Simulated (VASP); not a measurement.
# Si15SnC15 (a cell with a defect) in VASP: notebook

Runs on Si15SnC15 (a cell with a defect). Level: PBE. Tasks: single point.

All numbers are computed with VASP 6.6.1; they aren't measurements. Logs are shortened: lines on timing, memory, paths and dates and some standing lists are left out, and cuts for length are marked.

### 1 The cell of the first run

The cell holds a defect, 31 atoms: a = 7.586 Å, b = 7.586 Å, c = 7.586 Å, α = 109.47°, β = 109.47°, γ = 109.47°.

### 2 Single point, PBE

Contents of INCAR:

```
SYSTEM = Si15SnC15
PREC = Accurate ; ENCUT = 520
EDIFF = 1E-6 ; ISMEAR = -1
SIGMA = 0.01 ; LREAL = Auto
LASPH = .TRUE. ; NELM = 120
ALGO = Normal ; ISIF = 2
LWAVE = .FALSE. ; LCHARG = .TRUE.
GGA = PE ; LELF = .TRUE.
LVHAR = .TRUE. ; NBANDS = 88
GGA_COMPAT = .FALSE.
```

Contents of KPOINTS:

```
regular mesh
0
G
  1 1 1
  0 0 0
```

Contents of POSCAR:

```
Si15SnC15
1.0
   -4.3797050000      4.3797050000     -4.3797050000
    4.3797050000      4.3797050000      4.3797050000
    4.3797050000     -4.3797050000     -4.3797050000
Si Sn C
15 1 15
Direct
    0.0069660159      0.0070743761      0.7378975503
   -0.0043957159      0.2527358584      0.5026833359
    0.0051239894      0.5079779548      0.2565150798
    0.0012569912      0.7325634112      0.0020543784
    0.2525900045     -0.0042371340      0.5027049643
    0.2521777791      0.4961196510     -0.0002934023
    0.2502550190      0.7492763078      0.7444602210
    0.5078710677      0.0052042983      0.2565618356
    0.4959563717      0.2523162684     -0.0003675400
    0.5056217581      0.5057654046      0.7586565454
    0.4972355133      0.7543229562      0.5014739376
    0.7323800041      0.0013715196      0.0020502236
    0.7490942157      0.2504026367      0.7444294788
    0.7542369157      0.4973990907      0.5015193017
    0.7493938994      0.7495693766      0.2453562209
    0.2093739576      0.2095921018      0.2057203304
   -0.0005216446      0.2520592513      0.7544222574
    0.0043128132      0.5027195121      0.5007090667
   -0.0013392896      0.7546600010      0.2497559040
    0.2518724601     -0.0004183777      0.7543830423
    0.2479577626      0.2481155590      0.5199505377
    0.2476654534      0.5169299379      0.2477331235
    0.2533042705      0.7548916528      0.0006746201
    0.5025679696      0.0044203580      0.5006988763
    0.5167621040      0.2478127818      0.2477788948
    0.5024793450      0.5026564731      0.0038958063
    0.5049232398      0.7515262826      0.7517747782
    0.7545025402     -0.0012107844      0.2497360082
    0.7547636964      0.2534005041      0.0006366184
    0.7514140974      0.5050866809      0.7517881832
    0.7525673707      0.7526346387      0.5068392965
```

Potentials or basis: VASP PAW PBE potentials, release 64 (Si, Sn_d, C).

The run is started by

```bash
$ cat potpaw_PBE.64/Si/POTCAR potpaw_PBE.64/Sn_d/POTCAR potpaw_PBE.64/C/POTCAR > POTCAR
$ mpirun -np 1 vasp_gam > vasp.out
```

OUTCAR:

```text
SYSTEM = Si15SnC15
   PREC = Accurate
   ENCUT = 520
   EDIFF = 1E-6
   ISMEAR = -1
   LREAL = Auto
   LASPH = .TRUE.
   NELM = 120
   ISIF = 2
   GGA = PE

 ion  position               nearest neighbor table
   1  0.007  0.007  0.738-  20 1.84  17 1.84  31 1.88  16 2.91   5 2.98   2 2.98   9 3.03   6 3.03
                            15 3.05   7 3.11  13 3.11
   2  0.996  0.253  0.503-  18 1.88  21 1.89  28 1.89  17 1.90   1 2.98  14 3.01   8 3.02  13 3.02
                             7 3.08   6 3.08  12 3.10   3 3.11  15 3.12  16 3.18
   3  0.005  0.508  0.257-  22 1.84  18 1.87  19 1.91  29 1.92   4 2.97   5 3.02   7 3.02  11 3.05
                            14 3.07  15 3.08   2 3.11   6 3.12  16 3.13  12 3.14
   4  0.001  0.733  0.002-  19 1.84  30 1.85  23 1.87  16 2.97   3 2.97  13 2.99   6 3.02  15 3.07
                            10 3.07  14 3.10   5 3.10   8 3.14   7 3.14
   5  0.253  0.996  0.503-  24 1.88  21 1.89  19 1.89  20 1.90   1 2.98  11 3.01   3 3.02   7 3.02
                            13 3.08   9 3.08   4 3.10   8 3.11  15 3.12  16 3.18
   6  0.252  0.496  1.000-  22 1.85  26 1.87  17 1.88  23 1.96   4 3.02   9 3.02   1 3.03  10 3.06
                            16 3.07   2 3.08  15 3.08  11 3.11  13 3.12   3 3.12
   7  0.250  0.749  0.744-  18 1.86  20 1.87  27 1.91  23 1.92  12 2.99   3 3.02   5 3.02  11 3.03
                            14 3.07   2 3.08  10 3.09   1 3.11   9 3.12   4 3.14
   8  0.508  0.005  0.257-  25 1.84  24 1.87  28 1.90  23 1.92  12 2.97   2 3.02  13 3.02  14 3.05
                            11 3.07  15 3.08   5 3.11   9 3.12  16 3.14   4 3.14
   9  0.496  0.252  1.000-  25 1.85  26 1.87  20 1.88  29 1.96  12 3.02   6 3.02   1 3.03  10 3.06
                            16 3.07   5 3.08  15 3.08  14 3.11   7 3.12   8 3.12  13 3.15
  10  0.506  0.506  0.759-  26 1.88  27 1.88  30 1.88  21 1.91  15 3.01   9 3.06   6 3.06  12 3.07
                             4 3.07  13 3.09   7 3.09  11 3.13  14 3.13  16 3.43
  11  0.497  0.754  0.501-  22 1.88  24 1.89  27 1.89  31 1.93   5 3.01   7 3.03   3 3.05   8 3.07
                            13 3.07  12 3.10   6 3.11  10 3.13  15 3.15  16 3.38
  12  0.732  0.001  0.002-  28 1.84  27 1.85  29 1.87  16 2.97   8 2.97   7 2.99   9 3.02  15 3.07
                            10 3.07   2 3.10  11 3.10   3 3.14  13 3.14
  13  0.749  0.250  0.744-  24 1.86  17 1.87  30 1.91  29 1.92   4 2.99   8 3.02   2 3.02  14 3.03
                            11 3.07   5 3.08  10 3.09   1 3.11   6 3.12  12 3.14   9 3.15
  14  0.754  0.497  0.502-  25 1.88  18 1.89  30 1.89  31 1.93   2 3.01  13 3.03   8 3.05   3 3.07
                             7 3.07   4 3.10   9 3.11  10 3.13  15 3.15  16 3.38
  15  0.749  0.750  0.245-  26 1.86  28 1.87  19 1.87  31 1.97  10 3.01   1 3.05  12 3.07   4 3.07
                             6 3.08   8 3.08   9 3.08   3 3.08   2 3.12   5 3.12  11 3.15  14 3.15
  16  0.209  0.210  0.206-  22 2.15  25 2.15  21 2.21   1 2.91  12 2.97   4 2.97   6 3.07   9 3.07
                             3 3.13   8 3.14   2 3.18   5 3.18  11 3.38  14 3.38  10 3.43
  17  0.999  0.252  0.754-   1 1.84  13 1.87   6 1.88   2 1.90
  18  0.004  0.503  0.501-   7 1.86   3 1.87   2 1.88  14 1.89
  19  0.999  0.755  0.250-   4 1.84  15 1.87   5 1.89   3 1.91
  20  0.252  1.000  0.754-   1 1.84   7 1.87   9 1.88   5 1.90
  21  0.248  0.248  0.520-   2 1.89   5 1.89  10 1.91  16 2.21
  22  0.248  0.517  0.248-   3 1.84   6 1.85  11 1.88  16 2.15
  23  0.253  0.755  0.001-   4 1.87   7 1.92   8 1.92   6 1.96
  24  0.503  0.004  0.501-  13 1.86   8 1.87   5 1.88  11 1.89
  25  0.517  0.248  0.248-   8 1.84   9 1.85  14 1.88  16 2.15
  26  0.502  0.503  0.004-  15 1.86   6 1.87   9 1.87  10 1.88
  27  0.505  0.752  0.752-  12 1.85  10 1.88  11 1.89   7 1.91
  28  0.755  0.999  0.250-  12 1.84  15 1.87   2 1.89   8 1.90
  29  0.755  0.253  0.001-  12 1.87  13 1.92   3 1.92   9 1.96
  30  0.751  0.505  0.752-   4 1.85  10 1.88  14 1.89  13 1.91
  31  0.753  0.753  0.507-   1 1.88  14 1.93  11 1.93  15 1.97

  LATTYP: Found a body centered cubic cell.
 ALAT       =     8.7594100000

  Lattice vectors:

 A1 = (  -4.3797050000,   4.3797050000,  -4.3797050000)
 A2 = (   4.3797050000,   4.3797050000,   4.3797050000)
 A3 = (   4.3797050000,  -4.3797050000,  -4.3797050000)

Analysis of symmetry for initial positions (statically):
=====================================================================
 Subroutine PRICEL returns:
 Original cell was already a primitive cell.

 Routine SETGRP: Setting up the symmetry group for a
 body centered cubic supercell.

 Subroutine GETGRP returns: Found  1 space group operations
 (whereof  1 operations were pure point group operations)
 out of a pool of 48 trial point group operations.

The static configuration has the point symmetry C_1 .

Analysis of symmetry for dynamics (positions and initial velocities):
=====================================================================
 Subroutine PRICEL returns:
 Original cell was already a primitive cell.

 Routine SETGRP: Setting up the symmetry group for a
 body centered cubic supercell.

 Subroutine GETGRP returns: Found  1 space group operations
 (whereof  1 operations were pure point group operations)
 out of a pool of 48 trial point group operations.

The dynamic configuration has the point symmetry C_1 .

 Subroutine INISYM returns: Found  1 space group operations
 (whereof  1 operations are pure point group operations),
 and found     1 'primitive' translations

----------------------------------------------------------------------------------------

                                     Primitive cell

  volume of cell :     336.0428

  direct lattice vectors                    reciprocal lattice vectors
    -4.379705000  4.379705000 -4.379705000     0.000000000  0.114162940 -0.114162940
     4.379705000  4.379705000  4.379705000     0.114162940  0.114162940  0.000000000
     4.379705000 -4.379705000 -4.379705000     0.114162940  0.000000000 -0.114162940

  length of vectors
     7.585871582  7.585871582  7.585871582     0.161450778  0.161450778  0.161450778

  position of ions in fractional coordinates (direct lattice)
     0.006966016  0.007074376  0.737897550
     0.995604284  0.252735858  0.502683336
     0.005123989  0.507977955  0.256515080
     0.001256991  0.732563411  0.002054378
     0.252590004  0.995762866  0.502704964
     0.252177779  0.496119651  0.999706598
[... 23 lines left out ...]
     0.751414097  0.505086681  0.751788183
     0.752567371  0.752634639  0.506839296

  ion indices of the primitive-cell ions
   primitive index   ion index
                 1           1
                 2           2
                 3           3
                 4           4
                 5           5
                 6           6
[... 23 lines left out ...]
                30          30
                31          31

----------------------------------------------------------------------------------------

 KPOINTS: regular mesh

Automatic generation of k-mesh.
 Grid dimensions read from file:
 generate k-points for:    1    1    1

 Generating k-lattice:

  Cartesian coordinates                     Fractional coordinates (reciprocal lattice)
     0.000000000  0.114162940 -0.114162940     1.000000000  0.000000000  0.000000000
     0.114162940  0.114162940  0.000000000     0.000000000  1.000000000  0.000000000
     0.114162940  0.000000000 -0.114162940     0.000000000  0.000000000  1.000000000

  Length of vectors
     0.161450778  0.161450778  0.161450778

  Shift w.r.t. Gamma in fractional coordinates (k-lattice)
     0.000000000  0.000000000  0.000000000

 Subroutine IBZKPT returns following result:
 ===========================================

 Found      1 irreducible k-points:

 Following reciprocal coordinates:
            Coordinates               Weight
  0.000000  0.000000  0.000000      1.000000
   k-points           NKPTS =      1   k-points in BZ     NKDIM =      1   number of bands    NBANDS=     88
   number of dos      NEDOS =    301   number of ions     NIONS =     31
   total plane-waves  NPLWV = 175616
   dimension x,y,z NGX =    56 NGY =   56 NGZ =   56
   dimension x,y,z NGXF=   112 NGYF=  112 NGZF=  112
   ions per type =              15   1  15
   NGX,Y,Z   is equivalent  to a cutoff of  12.27, 12.27, 12.27 a.u.
   NGXF,Y,Z  is equivalent  to a cutoff of  24.55, 24.55, 24.55 a.u.
 SYSTEM =  Si15SnC15
   PREC   = accura    normal or accurate (medium, high low for compatibility)
   ISTART =      0    job   : 0-new  1-cont  2-samecut
   ICHARG =      2    charge: 1-file 2-atom 10-const
   ISPIN  =      1    spin polarized calculation?
   LNONCOLLINEAR =      F non collinear calculations
   LSORBIT =      F    spin-orbit coupling
   LASPH  =      T    aspherical Exc in radial PAW
   ENCUT  =  520.0 eV  38.22 Ry    6.18 a.u.  14.10 14.10 14.10*2*pi/ulx,y,z
   NELM   =    120;   NELMIN=  2; NELMDL= -5     # of ELM steps
   EDIFF  = 0.1E-05   stopping-criterion for ELM
   LREAL  =      T    real-space projection
   EDIFFG = 0.1E-04   stopping-criterion for IOM
   NSW    =      0    number of steps for IOM
   IBRION =     -1    ionic relax: 0-MD 1-quasi-New 2-CG
   NFREE  =      0    steps in history (QN), initial steepest desc. (CG)
   ISIF   =      2    stress and relaxation
   ISYM   =      2    0-nonsym 1-usesym 2-fastsym
   POTIM  = 0.5000    time-step for ionic-motion
   TEBEG  =    0.0;   TEEND  =   0.0 temperature during run
   PSTRESS=    0.0 pullay stress
   NELECT =     134.0000    total number of electrons
   NUPDOWN=      -1.0000    fix difference up-down
   EMIN   =  10.00;   EMAX   =-10.00  energy-range for DOS
   EFERMI =   0.00;   METHOD = LEGACY
   ISMEAR =    -1;   SIGMA  =   0.01  broadening in eV -4-tet -1-fermi 0-gaus
   EFERMI_NEDOS =   21; number of points for ismear=-14 and -15
   IALGO  =     38    algorithm
   IMIX   =      4    mixing-type and parameters
     AMIX     =   0.40;   BMIX     =  1.00
     AMIX_MAG =   1.60;   BMIX_MAG =  1.00
  volume/ion in A,a.u.               =      10.84        73.15
  Fermi-wavevector in a.u.,A,eV,Ry     =   1.204976  2.277074 19.755198  1.451966
  Thomas-Fermi vector in A             =   2.340685
   LORBIT       =      0    0 simple, 1 ext, 2 COOP (PROOUT), +10 PAW based schemes
   GGA     = PE    functional components
   LHFCALC =     F    Hartree Fock is set to
   AEXX    =    0.0000 exact exchange contribution
   IVDW    =     0    specifies the selected vdW correction
   LEPSILON=     F    determine dielectric tensor
   LRPA    =     F    only Hartree local field effects (RPA)
 non-spin polarized calculation
  energy-cutoff  :      520.00
  volume of cell :      336.04
 maximum number of plane-waves:      4475
   NGX = 29   NGY = 29   NGZ = 29

 number of electron     134.0000003 magnetization

 Free energy of the ion-electron system (eV)
  ---------------------------------------------------
  ext. energy  EPLUGINS =         0.00000000
  ---------------------------------------------------
  free energy    TOTEN  =      -222.59399507 eV

  energy without entropy =     -222.59399476  energy(sigma->0) =     -222.59399491

 E-fermi :   9.5332     XC(G=0): -11.3169

 val. band max:        9.3880923081   @ k =   0.0000   0.0000   0.0000
 cond. band min:       9.6783161831   @ k =   0.0000   0.0000   0.0000
 fundamental gap:      0.2902238750
 Fermi energy:         9.5332042042

 k-point     1 :       0.0000    0.0000    0.0000
  band No.  band energies     occupation
      1     -12.5486      2.00000
      2     -12.4905      2.00000
      3     -12.4473      2.00000
      4     -12.3910      2.00000
      5     -12.3847      2.00000
      6      -7.1877      2.00000
[... 71 lines left out ...]
     78      13.5454      0.00000
     79      13.5772      0.00000
 [bands above 79 left out]

------------------------ aborting loop because EDIFF is reached ----------------------------------------

  FORCE on cell =-STRESS in cart. coord.  units (eV):
  Direction    XX          YY          ZZ          XY          YZ          ZX
  --------------------------------------------------------------------------------------
  -------------------------------------------------------------------------------------
  Total        9.5987209      5.9174976      9.6489745     -3.9729333      3.9681523      2.9449343
  in kB       45.7645693     28.2133143     46.0041669    -18.9420634     18.9192688     14.0407927
  external PRESSURE =      39.9940169 kB  Pullay stress =       0.0000000 kB

 VOLUME and BASIS-vectors are now :
 -----------------------------------------------------------------------------
  energy-cutoff  :      520.00
  volume of cell :      336.04
      direct lattice vectors                 reciprocal lattice vectors
    -4.379705000  4.379705000 -4.379705000     0.000000000  0.114162940 -0.114162940
     4.379705000  4.379705000  4.379705000     0.114162940  0.114162940  0.000000000
     4.379705000 -4.379705000 -4.379705000     0.114162940  0.000000000 -0.114162940

 POSITION                                       TOTAL-FORCE (eV/Angst)
 -----------------------------------------------------------------------------------
      3.23225     -3.17028     -3.23130        -0.003799      0.004133      0.010517
     -1.05194      3.26576     -5.45515        -0.006063     -0.001681     -0.000483
      3.32581      1.12377      1.07889         0.000087      0.004228     -0.005238
      3.21190      3.20492      3.19391         0.002884     -0.007490      0.000999
      5.45658      3.26572      1.05318         0.001412      0.001918      0.003943
      5.44681     -1.10110     -3.31003         0.005362     -0.002563      0.008753
[... 23 lines left out ...]
      2.21377      2.21049     -4.37145        -0.006931     -0.007125      0.012020
      2.22010      4.37253     -2.21951         0.002092     -0.008712      0.010028
 -----------------------------------------------------------------------------------
    total drift:                               -0.044980     -0.053056      0.040922

  FREE ENERGIE OF THE ION-ELECTRON SYSTEM (eV)
  ---------------------------------------------------
  free  energy   TOTEN  =      -222.5939950685 eV

  energy  without entropy=     -222.5939947591  energy(sigma->0) =     -222.59399491
```

It took 2.6 min on 1 thread of Intel Xeon 8259CL, shared host; peak memory 0.4 GiB.

Results:

```yaml
Free_energy: -222.5940 eV
Pressure: 4.0 GPa
Largest_force: 0.022 eV/Å
```

Forces in eV/Å, atoms in the order of the input:
```
Si  -0.004  0.004  0.011
Si  -0.006 -0.002  0.000
Si   0.000  0.004 -0.005
Si   0.003 -0.007  0.001
Si   0.001  0.002  0.004
Si   0.005 -0.003  0.009
Si   0.005  0.003 -0.004
Si   0.009  0.014  0.011
Si  -0.004 -0.010 -0.013
Si  -0.004  0.010 -0.001
Si  -0.004 -0.001 -0.004
Si   0.000 -0.004 -0.006
Si   0.004  0.005 -0.007
Si   0.000 -0.006  0.004
Si   0.002  0.007 -0.006
Sn  -0.002  0.005 -0.005
C    0.003  0.006 -0.001
C    0.001 -0.010  0.007
C    0.003 -0.006 -0.019
C    0.003  0.012 -0.007
C   -0.002  0.002 -0.002
C    0.008  0.001  0.001
C   -0.009  0.005 -0.007
C   -0.002 -0.012 -0.002
C   -0.012  0.003 -0.004
C   -0.012 -0.001  0.008
C   -0.012 -0.004  0.009
C    0.021 -0.005 -0.004
C    0.012  0.004  0.012
C   -0.007 -0.007  0.012
C    0.002 -0.009  0.010
```

Levels at points of the mesh, in eV from the Fermi level:
| k point | band 64 | band 65 | band 66 | band 67 | band 68 | band 69 | band 70 | band 71 |
| --- | --- | --- | --- | --- | --- | --- | --- | --- |
| (0.00, 0.00, 0.00) | -1.82 | -1.80 | -1.78 | -0.15 | 0.15 | 0.30 | 0.90 | 0.95 |

Caveat: the k points lie up to 1.01 Å⁻¹ apart; spin-orbit coupling is left out, which moves the levels of the heavy elements.

[end of part 1 of 2]
